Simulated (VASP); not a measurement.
# C (P1) in VASP: single point with PBEsol

Aim: the single point of C with PBEsol.

Program: VASP 6.6.1. These are calculated values, not measurements. Logs are shortened: lines on timing, memory, paths and dates and some standing lists are left out, and cuts for length are marked.

### 1 The cell of the first run

The typed cell holds 32 atoms: a = 5.006 Å, b = 5.006 Å, c = 8.338 Å, α = 90.00°, β = 90.00°, γ = 120.00°.

### 2 Single point, PBEsol

Input file INCAR:

```
PREC = Accurate
ENCUT = 520
EDIFF = 1E-7
ISMEAR = -1
SIGMA = 0.112
LREAL = Auto
LASPH = True
NELM = 80
ALGO = Normal
ISIF = 2
LWAVE = False
LCHARG = False
GGA = PS
NBANDS = 86
```

Input file KPOINTS:

```
Automatic mesh
0
Gamma
  6 6 2
```

Input file POSCAR:

```
C
1.0
    5.0063907419      0.0000000000      0.0000000000
   -2.5031953710      4.3356615638      0.0000000000
    0.0000000000      0.0000000000      8.3377385494
C
32
Direct
    0.1803070726      0.3561770164      0.0028636062
    0.3567971803      0.1863646385      0.2426878689
    0.1716125307      0.3462899440      0.1880490724
    0.3254464190      0.1651588782      0.4183055129
    0.1600332699      0.3199818481      0.4939390910
    0.3539203519      0.1861215383      0.7381213699
    0.1665325385      0.3546363058      0.6875773288
    0.3707611367      0.2039649514      0.9307915994
    0.1975442201      0.8777359450     -0.0027333551
    0.3369209624      0.6728244253      0.2570337253
    0.1885329012      0.8672125222      0.1831712509
    0.3237258186      0.6420249734      0.4335309843
    0.1726275397      0.8369813803      0.4851904358
    0.3564458016      0.6978955704      0.7503069283
    0.1936569679      0.8588248749      0.6833355311
    0.3540232974      0.6840017276      0.9383061071
    0.7039063313      0.3773896961     -0.0024378313
    0.8490725124      0.1900461989      0.2428704124
    0.6813524958      0.3651140608      0.1850183945
    0.8279488428      0.1696345504      0.4305545177
    0.6745213406      0.3438866199      0.4983886189
    0.8404319654      0.1727934685      0.7562996804
    0.6894681049      0.3563024875      0.6918455125
    0.8517322801      0.1778097734      0.9470239386
    0.6547444729      0.8461915087      0.0106720785
    0.8518225648      0.6915551308      0.2550849955
    0.6772555969      0.8492761591      0.1952068886
    0.8295366531      0.6596063733      0.4342389700
    0.6581801604      0.8246623837      0.4941183962
    0.8678353917      0.7177026975      0.7468974906
    0.7018097156      0.8690934347      0.6817219041
    0.8675234954      0.7119642423      0.9385192344
```

Potentials or basis: VASP PAW PBE potentials, release 64 (C).

Launch:

```
$ cat potpaw_PBE.64/C/POTCAR > POTCAR
$ mpirun -np 1 vasp_std > vasp.out
```

OUTCAR:

```text
PREC = Accurate
   ENCUT = 520
   EDIFF = 1E-7
   ISMEAR = -1
   LREAL = Auto
   LASPH = True
   NELM = 80
   ISIF = 2
   GGA = PS

 ion  position               nearest neighbor table
   1  0.180  0.356  0.003-  24 1.50  16 1.52   3 1.54   8 1.61
   2  0.357  0.186  0.243-  11 1.47   4 1.47  19 1.49   3 1.57
   3  0.172  0.346  0.188-  18 1.47  10 1.53   1 1.54   2 1.57
   4  0.325  0.165  0.418-   2 1.47   5 1.53  13 1.53  21 1.65
   5  0.160  0.320  0.494-  12 1.48   4 1.53  20 1.54   7 1.62
   6  0.354  0.186  0.738-  15 1.49  23 1.51   7 1.60   8 1.61
[... 24 lines left out ...]
  31  0.702  0.869  0.682-  22 1.46  30 1.48  29 1.58  14 1.60
  32  0.868  0.712  0.939-   9 1.51  17 1.53  30 1.60  25 1.63

  LATTYP: Found a hexagonal cell.
 ALAT       =     5.0063907419
 C/A-ratio  =     1.6654190572

  Lattice vectors:

 A1 = (   5.0063907419,   0.0000000000,   0.0000000000)
 A2 = (  -2.5031953710,   4.3356615638,   0.0000000000)
 A3 = (   0.0000000000,   0.0000000000,   8.3377385494)

Analysis of symmetry for initial positions (statically):
=====================================================================
 Subroutine PRICEL returns:
 Original cell was already a primitive cell.

 Routine SETGRP: Setting up the symmetry group for a
 hexagonal supercell.

 Subroutine GETGRP returns: Found  1 space group operations
 (whereof  1 operations were pure point group operations)
 out of a pool of 24 trial point group operations.

The static configuration has the point symmetry C_1 .

Analysis of symmetry for dynamics (positions and initial velocities):
=====================================================================
 Subroutine PRICEL returns:
 Original cell was already a primitive cell.

 Routine SETGRP: Setting up the symmetry group for a
 hexagonal supercell.

 Subroutine GETGRP returns: Found  1 space group operations
 (whereof  1 operations were pure point group operations)
 out of a pool of 24 trial point group operations.

The dynamic configuration has the point symmetry C_1 .

 Subroutine INISYM returns: Found  1 space group operations
 (whereof  1 operations are pure point group operations),
 and found     1 'primitive' translations

----------------------------------------------------------------------------------------

                                     Primitive cell

  volume of cell :     180.9791

  direct lattice vectors                    reciprocal lattice vectors
     5.006390742  0.000000000  0.000000000     0.199744697  0.115322654  0.000000000
    -2.503195371  4.335661564  0.000000000     0.000000000  0.230645309  0.000000000
     0.000000000  0.000000000  8.337738549     0.000000000  0.000000000  0.119936598

  length of vectors
     5.006390742  5.006390742  8.337738549     0.230645309  0.230645309  0.119936598

  position of ions in fractional coordinates (direct lattice)
     0.180307073  0.356177016  0.002863606
     0.356797180  0.186364639  0.242687869
     0.171612531  0.346289944  0.188049072
     0.325446419  0.165158878  0.418305513
     0.160033270  0.319981848  0.493939091
     0.353920352  0.186121538  0.738121370
[... 24 lines left out ...]
     0.701809716  0.869093435  0.681721904
     0.867523495  0.711964242  0.938519234

  ion indices of the primitive-cell ions
   primitive index   ion index
                 1           1
                 2           2
                 3           3
                 4           4
                 5           5
                 6           6
[... 24 lines left out ...]
                31          31
                32          32

----------------------------------------------------------------------------------------

 KPOINTS: Automatic mesh

Automatic generation of k-mesh.
 Grid dimensions read from file:
 generate k-points for:    6    6    2

 Generating k-lattice:

  Cartesian coordinates                     Fractional coordinates (reciprocal lattice)
     0.033290783  0.019220442  0.000000000     0.166666667  0.000000000  0.000000000
     0.000000000  0.038440885  0.000000000     0.000000000  0.166666667  0.000000000
     0.000000000  0.000000000  0.059968299     0.000000000  0.000000000  0.500000000

  Length of vectors
     0.038440885  0.038440885  0.059968299

  Shift w.r.t. Gamma in fractional coordinates (k-lattice)
     0.000000000  0.000000000  0.000000000

 Subroutine IBZKPT returns following result:
 ===========================================

 Found     40 irreducible k-points:

 Following reciprocal coordinates:
            Coordinates               Weight
  0.000000  0.000000  0.000000      1.000000
  0.166667  0.000000  0.000000      2.000000
  0.000000  0.166667  0.000000      2.000000
 -0.166667  0.166667  0.000000      2.000000
  0.333333  0.000000  0.000000      2.000000
  0.000000  0.333333  0.000000      2.000000
[... 16 lines left out ...]
  0.000000  0.166667  0.500000      2.000000
 -0.166667  0.166667  0.500000      2.000000
 [... further k-points ...]
   k-points           NKPTS =     40   k-points in BZ     NKDIM =     40   number of bands    NBANDS=     86
   number of dos      NEDOS =    301   number of ions     NIONS =     32
   total plane-waves  NPLWV = 102400
   dimension x,y,z NGX =    40 NGY =   40 NGZ =   64
   dimension x,y,z NGXF=    80 NGYF=   80 NGZF=  128
   ions per type =              32
   NGX,Y,Z   is equivalent  to a cutoff of  13.28, 13.28, 12.76 a.u.
   NGXF,Y,Z  is equivalent  to a cutoff of  26.57, 26.57, 25.52 a.u.
 SYSTEM =  unknown system
   PREC   = accura    normal or accurate (medium, high low for compatibility)
   ISTART =      0    job   : 0-new  1-cont  2-samecut
   ICHARG =      2    charge: 1-file 2-atom 10-const
   ISPIN  =      1    spin polarized calculation?
   LNONCOLLINEAR =      F non collinear calculations
   LSORBIT =      F    spin-orbit coupling
   LASPH  =      T    aspherical Exc in radial PAW
   ENCUT  =  520.0 eV  38.22 Ry    6.18 a.u.   9.31  9.31 15.50*2*pi/ulx,y,z
   NELM   =     80;   NELMIN=  2; NELMDL= -5     # of ELM steps
   EDIFF  = 0.1E-06   stopping-criterion for ELM
   LREAL  =      T    real-space projection
   EDIFFG = 0.1E-05   stopping-criterion for IOM
   NSW    =      0    number of steps for IOM
   IBRION =     -1    ionic relax: 0-MD 1-quasi-New 2-CG
   NFREE  =      0    steps in history (QN), initial steepest desc. (CG)
   ISIF   =      2    stress and relaxation
   ISYM   =      2    0-nonsym 1-usesym 2-fastsym
   POTIM  = 0.5000    time-step for ionic-motion
   TEBEG  =    0.0;   TEEND  =   0.0 temperature during run
   PSTRESS=    0.0 pullay stress
   NELECT =     128.0000    total number of electrons
   NUPDOWN=      -1.0000    fix difference up-down
   EMIN   =  10.00;   EMAX   =-10.00  energy-range for DOS
   EFERMI =   0.00;   METHOD = LEGACY
   ISMEAR =    -1;   SIGMA  =   0.11  broadening in eV -4-tet -1-fermi 0-gaus
   EFERMI_NEDOS =   21; number of points for ismear=-14 and -15
   IALGO  =     38    algorithm
   IMIX   =      4    mixing-type and parameters
     AMIX     =   0.40;   BMIX     =  1.00
     AMIX_MAG =   1.60;   BMIX_MAG =  1.00
  volume/ion in A,a.u.               =       5.66        38.17
  Fermi-wavevector in a.u.,A,eV,Ry     =   1.458597  2.756349 28.946471  2.127506
  Thomas-Fermi vector in A             =   2.575263
   LORBIT       =      0    0 simple, 1 ext, 2 COOP (PROOUT), +10 PAW based schemes
   GGA     = PS    functional components
   LHFCALC =     F    Hartree Fock is set to
   AEXX    =    0.0000 exact exchange contribution
   IVDW    =     0    specifies the selected vdW correction
   LEPSILON=     F    determine dielectric tensor
   LRPA    =     F    only Hartree local field effects (RPA)
 non-spin polarized calculation
  energy-cutoff  :      520.00
  volume of cell :      180.98
 maximum number of plane-waves:      4904
 NGX is ok and might be reduce to    40

 number of electron     128.0000001 magnetization

 Free energy of the ion-electron system (eV)
  ---------------------------------------------------
  ext. energy  EPLUGINS =         0.00000000
  ---------------------------------------------------
  free energy    TOTEN  =      -303.39639284 eV

  energy without entropy =     -303.39639141  energy(sigma->0) =     -303.39639212

 E-fermi :  11.6693     XC(G=0): -13.4464

 val. band max:       10.4306123656   @ k =   0.0000   0.0000   0.0000
 cond. band min:      12.9832792630   @ k =   0.3333   0.3333   0.0000
 fundamental gap:      2.5526668974
 Fermi energy:        11.6693047411

 k-point     1 :       0.0000    0.0000    0.0000
  band No.  band energies     occupation
      1     -11.9118      2.00000
      2     -10.2848      2.00000
      3     -10.0759      2.00000
      4      -6.7542      2.00000
      5      -6.6589      2.00000
      6      -6.5483      2.00000
[... 68 lines left out ...]
     75      15.7015      0.00000
     76      15.8187      0.00000

 k-point     2 :       0.1667    0.0000    0.0000
  band No.  band energies     occupation
      1     -11.7392      2.00000
      2     -10.1163      2.00000
      3      -9.9067      2.00000
      4      -7.7608      2.00000
      5      -7.0213      2.00000
      6      -6.8588      2.00000
[... 68 lines left out ...]
     75      15.9748      0.00000
     76      16.0632      0.00000

 k-point     3 :       0.0000    0.1667    0.0000
  band No.  band energies     occupation
      1     -11.7394      2.00000
      2     -10.1187      2.00000
      3      -9.9075      2.00000
      4      -7.7415      2.00000
      5      -6.9862      2.00000
      6      -6.9084      2.00000
[... 1648 lines left out ...]
     75      15.9638      0.00000
     76      16.0707      0.00000

 k-point    24 :      -0.1667    0.1667    0.5000
  band No.  band energies     occupation
      1     -11.4818      2.00000
      2     -11.0913      2.00000
      3      -8.1779      2.00000
      4      -7.8856      2.00000
      5      -7.5312      2.00000
      6      -7.1633      2.00000
[... 68 lines left out ...]
     75      15.9677      0.00000
     76      16.1376      0.00000

 [... further k-points ...]

 [bands above 76 left out]

------------------------ aborting loop because EDIFF is reached ----------------------------------------

  FORCE on cell =-STRESS in cart. coord.  units (eV):
  Direction    XX          YY          ZZ          XY          YZ          ZX
  --------------------------------------------------------------------------------------
  -------------------------------------------------------------------------------------
  Total        1.1853411      2.0467476      2.3633111      0.8112609      0.7800327      0.8565898
  in kB       10.4936247     18.1195117     20.9219944      7.1819556      6.9054980      7.5832450
  external PRESSURE =      16.5117102 kB  Pullay stress =       0.0000000 kB

 VOLUME and BASIS-vectors are now :
 -----------------------------------------------------------------------------
  energy-cutoff  :      520.00
  volume of cell :      180.98
      direct lattice vectors                 reciprocal lattice vectors
     5.006390742  0.000000000  0.000000000     0.199744697  0.115322654  0.000000000
    -2.503195371  4.335661564  0.000000000     0.000000000  0.230645309  0.000000000
     0.000000000  0.000000000  8.337738549     0.000000000  0.000000000  0.119936598

 POSITION                                       TOTAL-FORCE (eV/Angst)
 -----------------------------------------------------------------------------------
      0.01111      1.54426      0.02388         1.601734     -0.694280     -0.983234
      1.31976      0.80801      2.02347        -2.404729      0.733555     -0.014736
     -0.00767      1.50140      1.56790         1.749741      1.225114     -1.469932
      1.21589      0.71607      3.48772         2.343384      0.280544      5.059123
      0.00021      1.38733      4.11834        -1.395727      0.805054      0.713643
      1.30597      0.80696      6.15426        -1.055894      2.215140      2.788740
[... 24 lines left out ...]
      1.33802      3.76810      5.68402        -2.639470     -3.380290      0.313841
      2.56098      3.08684      7.82513        -1.041202     -0.969755     -0.587415
 -----------------------------------------------------------------------------------
    total drift:                                0.011375     -0.015621     -0.002058

  FREE ENERGIE OF THE ION-ELECTRON SYSTEM (eV)
  ---------------------------------------------------
  free  energy   TOTEN  =      -303.3963928406 eV

  energy  without entropy=     -303.3963914086  energy(sigma->0) =     -303.39639212
```

Run time: 11 min. Hardware: 1 thread of Intel Xeon 6975P-C (Granite Rapids), shared host; peak memory 0.52 GiB.

What came out:

* Free energy: -303.3964 eV
* Pressure: 1.7 GPa
* Largest force: 5.880 eV/Å
* Band gap on the k mesh: 2.55 eV (least direct gap 3.61 eV)

Forces in eV/Å, atoms in the order of the input:
```
C    1.602 -0.694 -0.983
C   -2.405  0.734 -0.015
C    1.750  1.225 -1.470
C    2.343  0.281  5.059
C   -1.396  0.805  0.714
C   -1.056  2.215  2.789
C    3.457 -0.735 -0.757
C   -1.265 -0.370  0.809
C    0.361 -1.663  0.358
C    0.600  1.045 -2.935
C    0.594 -2.471  0.715
C   -0.936  3.679  1.125
C    0.015 -0.932  2.898
C    0.726 -1.841 -0.783
C   -0.690  0.326 -1.189
C   -3.446  0.593 -0.536
C   -0.610 -1.336 -0.067
C   -1.708 -1.319  2.186
C    2.056 -0.143 -0.928
C    0.645 -0.471  0.594
C   -0.090 -1.856 -0.269
C    0.218  3.685 -0.832
C   -1.084  0.582 -2.001
C   -2.224  1.263 -1.883
C    5.575  1.596 -0.973
C   -0.623 -0.481 -2.527
C   -1.067 -0.281 -1.177
C    0.639  2.762  0.718
C    0.886  1.956  0.684
C    0.813 -3.801  0.948
C   -2.639 -3.380  0.314
C   -1.041 -0.970 -0.587
```

Caveat: the atoms stand as in a frame of molecular dynamics; the PAW data sets were made with another functional, which shifts forces and pressure a little. A k mesh can miss the band edges.
